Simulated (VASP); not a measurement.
The system is BeS.

```
Be S
1.0
     0.00000    2.31730    2.31730
     2.31730    0.00000    2.31730
     2.31730    2.31730    0.00000
Be S
1 1
Direct
  0.00000 0.00000 0.00000
  0.50000 0.50000 0.50000
```

Program: VASP 6.6.1. Alike in all runs: task single point; no spin polarisation; cell as given; cutoff (eV) 600; smearing gaussian 0.01 eV.

Question: Order these runs on this cell by their pressure, lowest first.
A. level PBE; potentials or basis VASP PAW PBE potentials, release 64 (Be, S); k mesh 4 × 4 × 4
B. level LDA; potentials or basis VASP PAW LDA potentials, release 64 (Be, S); k mesh 6 × 6 × 6
C. level PBEsol; potentials or basis VASP PAW PBE potentials, release 64 (Be, S); k mesh 6 × 6 × 6

Answer: B (-5.2 GPa), C (-2.8 GPa), A (1.1 GPa).

Caveats: some runs use coarse meshes; the PAW data sets were made with another functional, which shifts forces and pressure a little (some runs).

Wall time of the runs with 2 atoms in the input: PBE single point, 8.7 s; LDA single point, 11 s; PBEsol single point, 12 s. They ran on one MPI rank of Intel Xeon 8259CL. The times give a sense of scale, and aren't a controlled comparison. The hosts were shared with other jobs.
